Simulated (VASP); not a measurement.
# AlN (P6_3mc) in VASP: elastic constants with r2SCAN

Aim: the elastic constants of AlN with r2SCAN.

All numbers are computed with VASP 6.6.1; they aren't measurements. Logs are shortened: lines on timing, memory, paths and dates and some standing lists are left out, and cuts for length are marked.

## Step 1: The cell of the first run

Symmetry: P6_3mc, No. 186, hexagonal system. The conventional cell has a = 3.094 Å, b = 3.094 Å, c = 4.989 Å, α = 90.00°, β = 90.00°, γ = 120.00°. Within 2.5 Å of Al (site symmetry 3m) lie 4 N at 1.88 to 1.90 Å. Within 2.5 Å of N (site symmetry 3m) lie 4 Al at 1.88 to 1.90 Å.

## Step 2: Elastic constants, r2SCAN

INCAR

```
PREC     = Accurate       # precision mode
ENCUT    = 600            # plane-wave cutoff, eV
EDIFF    = 1E-8           # SCF threshold, eV
ISMEAR   = 0              # smearing method
SIGMA    = 0.01           # smearing width, eV
LREAL    = F              # projectors in reciprocal space
LASPH    = T              # aspherical terms in the spheres
NELM     = 100            # most SCF steps
ALGO     = Normal         # electronic algorithm
ISIF     = 3              # what is computed and relaxed
LWAVE    = F              # write WAVECAR
LCHARG   = F              # write CHGCAR
METAGGA  = R2SCAN         # meta-GGA
LMIXTAU  = T            
NBANDS   = 16             # bands
IBRION   = 6              # ionic algorithm
NFREE    = 2            
POTIM    = 0.015          # step
NSW      = 1              # ionic steps
KPAR     = 4
```

KPOINTS

```
regular mesh
0
Gamma
  8 8 5
```

POSCAR

```
AlN
1.0
    3.0942954178      0.0000000000      0.0000000000
   -1.5471477089      2.6797384386      0.0000000000
    0.0000000000      0.0000000000      4.9892945589
Al N
2 2
Direct
    0.3333333333      0.6666666667      0.0007263912
    0.6666666667      0.3333333333      0.5007263912
    0.3333333333      0.6666666667      0.3812736088
    0.6666666667      0.3333333333      0.8812736088
```

Potentials or basis: VASP PAW PBE potentials, release 64 (Al, N).

Launch:

```console
$ cat potpaw_PBE.64/Al/POTCAR potpaw_PBE.64/N/POTCAR > POTCAR
$ mpirun -np 4 vasp_std > vasp.out
```

OUTCAR:

```text
PREC = Accurate
   ENCUT = 600
   EDIFF = 1E-8
   ISMEAR = 0
   LREAL = F
   LASPH = T
   NELM = 100
   ISIF = 3
   METAGGA = R2SCAN
   IBRION = 6
   NFREE = 2
   POTIM = 0.015
   NSW = 1

 ion  position               nearest neighbor table
   1  0.333  0.667  0.001-   4 1.88   4 1.88   4 1.88   3 1.90   2 3.07   2 3.07   2 3.07   2 3.07
                             2 3.07   2 3.07
   2  0.667  0.333  0.501-   3 1.88   3 1.88   3 1.88   4 1.90   1 3.07   1 3.07   1 3.07   1 3.07
                             1 3.07   1 3.07
   3  0.333  0.667  0.381-   2 1.88   2 1.88   2 1.88   1 1.90
   4  0.667  0.333  0.881-   1 1.88   1 1.88   1 1.88   2 1.90

  LATTYP: Found a hexagonal cell.
 ALAT       =     3.0942954178
 C/A-ratio  =     1.6124170078

  Lattice vectors:

 A1 = (   3.0942954178,   0.0000000000,   0.0000000000)
 A2 = (  -1.5471477089,   2.6797384386,   0.0000000000)
 A3 = (   0.0000000000,   0.0000000000,   4.9892945589)

Analysis of symmetry for initial positions (statically):
=====================================================================
 Subroutine PRICEL returns:
 Original cell was already a primitive cell.

 Routine SETGRP: Setting up the symmetry group for a
 hexagonal supercell.

 Subroutine GETGRP returns: Found 12 space group operations
 (whereof  6 operations were pure point group operations)
 out of a pool of 24 trial point group operations.

The static configuration has the point symmetry C_3v.
 The point group associated with its full space group is C_6v.

Analysis of symmetry for dynamics (positions and initial velocities):
=====================================================================
 Subroutine PRICEL returns:
 Original cell was already a primitive cell.

 Routine SETGRP: Setting up the symmetry group for a
 hexagonal supercell.

 Subroutine GETGRP returns: Found 12 space group operations
 (whereof  6 operations were pure point group operations)
 out of a pool of 24 trial point group operations.

The dynamic configuration has the point symmetry C_3v.
 The point group associated with its full space group is C_6v.

 Subroutine INISYM returns: Found 12 space group operations
 (whereof  6 operations are pure point group operations),
 and found     1 'primitive' translations

----------------------------------------------------------------------------------------

                                     Primitive cell

  volume of cell :      41.3707

  direct lattice vectors                    reciprocal lattice vectors
     3.094295418  0.000000000  0.000000000     0.323175348  0.186585374  0.000000000
    -1.547147709  2.679738439  0.000000000     0.000000000  0.373170749  0.000000000
     0.000000000  0.000000000  4.989294559     0.000000000  0.000000000  0.200429136

  length of vectors
     3.094295418  3.094295418  4.989294559     0.373170749  0.373170749  0.200429136

  position of ions in fractional coordinates (direct lattice)
     0.333333333  0.666666667  0.000726391
     0.666666667  0.333333333  0.500726391
     0.333333333  0.666666667  0.381273609
     0.666666667  0.333333333  0.881273609

  ion indices of the primitive-cell ions
   primitive index   ion index
                 1           1
[... 123 lines left out ...]
  free energy    TOTEN  =       -38.45389804 eV

  energy without entropy =      -38.45389804  energy(sigma->0) =      -38.45389804

------------------------ aborting loop because EDIFF is reached ----------------------------------------

  FORCE on cell =-STRESS in cart. coord.  units (eV):
  Direction    XX          YY          ZZ          XY          YZ          ZX
  --------------------------------------------------------------------------------------
  -------------------------------------------------------------------------------------
  Total        0.4323831      0.4323831     -0.0834257      0.0000000      0.0000000      0.0000000
  in kB       16.7450332     16.7450332     -3.2308505      0.0000000      0.0000000      0.0000000
  external PRESSURE =      10.0864053 kB  Pullay stress =       0.0000000 kB
[... 95 lines left out ...]
  FREE ENERGIE OF THE ION-ELECTRON SYSTEM (eV)
  ---------------------------------------------------
  free  energy   TOTEN  =       -38.4324302227 eV

  energy  without entropy=      -38.4324302227  energy(sigma->0) =      -38.43243022

[... ionic steps 4 to 18 ...]

--------------------------------------- Ionic step       19  -------------------------------------------

 number of electron      15.9999999 magnetization

------------------------ aborting loop because EDIFF is reached ----------------------------------------
[... 71 lines left out ...]
--------------------------------------- Ionic step       21  -------------------------------------------

 number of electron      16.0000000 magnetization

 Free energy of the ion-electron system (eV)
  ---------------------------------------------------
  ext. energy  EPLUGINS =         0.00000000
  ---------------------------------------------------
  free energy    TOTEN  =       -38.45155527 eV

  energy without entropy =      -38.45155527  energy(sigma->0) =      -38.45155527

 E-fermi :   6.0487     XC(G=0): -11.4429

 val. band max:        5.9092324120   @ k =   0.0000   0.0000   0.0000
 cond. band min:      10.9381964673   @ k =   0.0000   0.0000   0.0000
 fundamental gap:      5.0289640553
 Fermi energy:         6.0486592750

 k-point     1 :       0.0000    0.0000    0.0000
  band No.  band energies     occupation
      1     -10.0418      2.00000
      2      -7.9268      2.00000
      3      -0.1533      2.00000
      4       5.1305      2.00000
      5       5.1305      2.00000
      6       5.7750      2.00000
[... 433 lines left out ...]
      3       0.6507      2.00000
      4       1.0588      2.00000
      5       3.8797      2.00000
      6       4.4204      2.00000
[... 8 lines left out ...]
     15      19.5749      0.00000
     16      20.9068      0.00000

 [... further k-points ...]

------------------------ aborting loop because EDIFF is reached ----------------------------------------

  FORCE on cell =-STRESS in cart. coord.  units (eV):
  Direction    XX          YY          ZZ          XY          YZ          ZX
  --------------------------------------------------------------------------------------
  -------------------------------------------------------------------------------------
  Total        0.3482006      0.3482006      0.1076530      0.0000000      0.0000000      0.0000000
  in kB       13.4848721     13.4848721      4.1691100      0.0000000      0.0000000      0.0000000
  external PRESSURE =      10.3796181 kB  Pullay stress =       0.0000000 kB
[... 19 lines left out ...]
  FREE ENERGIE OF THE ION-ELECTRON SYSTEM (eV)
  ---------------------------------------------------
  free  energy   TOTEN  =       -38.4515552732 eV

  energy  without entropy=      -38.4515552732  energy(sigma->0) =      -38.45155527

 INTERNAL STRAIN TENSORS FROM STRAINED CELLS
 ============================================

 INTERNAL STRAIN TENSOR FOR ION    1 for displacements in x,y,z  (eV/Angst):
          X           Y           Z          XY          YZ          ZX
  --------------------------------------------------------------------------------
  x    -0.00000     0.00000     0.00000    -9.19218     0.00000    -5.56134
  y    -9.22770     9.25335    -0.00000    -0.00001    -5.56249     0.00000
  z    -5.74401    -5.75618    12.10662     0.00006     0.00321     0.00001

 INTERNAL STRAIN TENSORS FROM DISPLACED ATOMS
 ============================================

 INTERNAL STRAIN TENSOR FOR ION    1 for displacements in x,y,z  (eV/Angst):
          X           Y           Z          XY          YZ          ZX
  --------------------------------------------------------------------------------
  x     0.00000     0.00000    -0.00000    -9.21873     0.00000    -5.57962
  y    -9.21873     9.21873     0.00000     0.00000    -5.57962     0.00000
  z    -5.73752    -5.73752    11.95060     0.00000     0.00000     0.00000

 INTERNAL STRAIN TENSOR FOR ION    4 for displacements in x,y,z  (eV/Angst):
          X           Y           Z          XY          YZ          ZX
  --------------------------------------------------------------------------------
  x     0.00000     0.00000     0.00000    10.95983     0.00000     5.57599
  y    10.95983   -10.95983    -0.00000     0.00000     5.57600    -0.00000
  z     5.72075     5.72075   -12.12367     0.00000     0.00000     0.00000

 Eigenvectors and eigenvalues of the dynamical matrix
 ----------------------------------------------------

   1 f  =   22.311792 THz   140.189124 2PiTHz  744.241271 cm-1    92.274116 meV
             X         Y         Z           dx          dy          dz
     -0.000000  1.786492  0.003624    -0.000000   -0.000000   -0.017813
      1.547148  0.893246  2.498271    -0.000000   -0.000000    0.017813
     -0.000000  1.786492  1.902286     0.000000    0.000000   -0.706882
      1.547148  0.893246  4.396934     0.000000    0.000000    0.706882
[... 71 lines left out ...]
  12 f/i=    0.057950 THz     0.364111 2PiTHz    1.933007 cm-1     0.239662 meV
             X         Y         Z           dx          dy          dz
     -0.000000  1.786492  0.003624    -0.000000    0.000000    0.575010
      1.547148  0.893246  2.498271    -0.000000    0.000000    0.575010
     -0.000000  1.786492  1.902286    -0.000000    0.000000    0.411538
      1.547148  0.893246  4.396934    -0.000000    0.000000    0.411538

--------------------------------------------------------------------------------------------------------

 ELASTIC MODULI CONTR FROM IONIC RELAXATION (kBar)
 Direction    XX          YY          ZZ          XY          YZ          ZX
 --------------------------------------------------------------------------------
 XX        -733.8587    354.4637    398.5730      0.0000      0.0000      0.0000
 YY         354.4637   -733.8587    398.5730     -0.0000     -0.0000      0.0000
 ZZ         398.5730    398.5730   -837.4407     -0.0000      0.0000     -0.0000
 XY           0.0000     -0.0000     -0.0000   -544.1612     -0.0000     -0.0000
 YZ          -0.0000     -0.0000      0.0000     -0.0000   -150.3695     -0.0000
 ZX           0.0000      0.0000     -0.0000     -0.0000     -0.0000   -150.3693
 --------------------------------------------------------------------------------

 TOTAL ELASTIC MODULI (kBar)
 Direction    XX          YY          ZZ          XY          YZ          ZX
 --------------------------------------------------------------------------------
 XX        4165.3815   1430.0881   1054.2326      0.0000      0.0000      0.0000
 YY        1430.0881   4165.3815   1054.2326     -0.0000     -0.0000      0.0000
 ZZ        1054.2326   1054.2326   3988.3373     -0.0000      0.0000     -0.0000
 XY           0.0000     -0.0000     -0.0000   1367.6467     -0.0000     -0.0000
 YZ          -0.0000     -0.0000      0.0000     -0.0000   1221.9295     -0.0000
 ZX           0.0000      0.0000     -0.0000     -0.0000     -0.0000   1221.9295
 --------------------------------------------------------------------------------
```

Wall time 29 min (4 MPI ranks of Oxide Virtual Turin-like, shared host); peak memory 0.34 GiB.

What came out:

```
Voigt bulk modulus                                      : 217 GPa
Highest phonon frequency at Γ, LO-TO splitting left out : 744 cm⁻¹
```

Phonon frequencies in cm⁻¹ (negative: imaginary):
```csv
q point,frequencies
"(0.000, 0.000, 0.000)",-2 0 0 249 249 560 629 675 675 688 688 744
```

Elastic tensor in Voigt notation (GPa, in the Cartesian axes of the cell as first typed):
```
418 145 106   0   0   0
145 418 106   0   0   0
106 106 399   0   0   0
  0   0   0 122   0   0
  0   0   0   0 122   0
  0   0   0   0   0 137
```

Clamped-ion elastic tensor (GPa):
```
492 109  66   0   0   0
109 492  66   0   0   0
 66  66 482   0   0   0
  0   0   0 137   0   0
  0   0   0   0 137   0
  0   0   0   0   0 191
```

On the elastic constants: the pressures along x, y and z are 1.7, 1.7 and −0.32 GPa, from the first "in kB" line of OUTCAR. VASP's IBRION = 6 tables leave the pressure out of the nine constants of the upper-left block (C11, C12, …, C33). This is a convention, and it matters only for a stressed cell: the moduli and the test of stability need the slopes of stress against strain, which include it. So each of those nine had the mean of the pressures along its two axes added, and the others, such as C44, are unchanged. For a stress that isn't hydrostatic this is approximate, and the constants may still be off by about 2 GPa. That makes C11 418 GPa in place of 417, and the Voigt bulk modulus 217 GPa in place of 216. The table in the OUTCAR excerpt is as VASP printed it.

Caveat: the cell is under stress, which shifts elastic constants; the PAW data sets were made with another functional, which shifts forces and pressure a little.
